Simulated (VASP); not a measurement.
Set up this calculation in VASP 6.6.1, as the native input.

- Task: single point
- Functional: PBE
- Dispersion: D3(BJ)
- Potentials or basis: VASP PAW PBE potentials, release 64 (Fe, Al)
- Cutoff: 600 eV
- k mesh: 14 × 14 × 14
- Occupations: gaussian, width 0.1 eV
- Spin: no spin polarisation
- Dipole correction: no
- Further INCAR settings: ALGO = Normal; EDIFF = 1e-06; NBANDS = 12

The structure of AlFe lies in POSCAR:

```
AlFe
1.0
    2.8385032542      0.0000000000      0.0000000000
    0.0000000000      2.8385032542      0.0000000000
    0.0000000000      0.0000000000      2.8385032542
Fe Al
1 1
Direct
    0.0000000000      0.0000000000      0.0000000000
    0.5000000000      0.5000000000      0.5000000000
```

These files were run (other wordings do the same):

INCAR

```
SYSTEM = AlFe
ALGO = Normal ; EDIFF = 1E-6
ENCUT = 600 ; GGA = PE
GGA_COMPAT = .FALSE. ; ISIF = 2
ISMEAR = 0 ; IVDW = 12
LASPH = .TRUE. ; LCHARG = .FALSE.
LREAL = .FALSE. ; LWAVE = .FALSE.
NBANDS = 12 ; NELM = 120
PREC = Accurate ; SIGMA = 0.1
```

KPOINTS

```
k-points
0
G
  14 14 14
  0 0 0
```

Potentials or basis: VASP PAW PBE potentials, release 64 (Fe, Al).

Run with:

```console
$ cat potpaw_PBE.64/Fe/POTCAR potpaw_PBE.64/Al/POTCAR > POTCAR
$ mpirun -np 1 vasp_std > vasp.out
```

Results of the run:

The pressure is 0.0 GPa. The band gap on the k mesh is zero (an odd number of electrons rules out a gap without spin polarisation) and the dispersion energy per atom is -0.418 eV.

Caveat: the run has no spin polarisation.

It took 31 s on 1 thread of Intel Xeon 8259CL, on a shared host, peak memory 0.18 GiB.
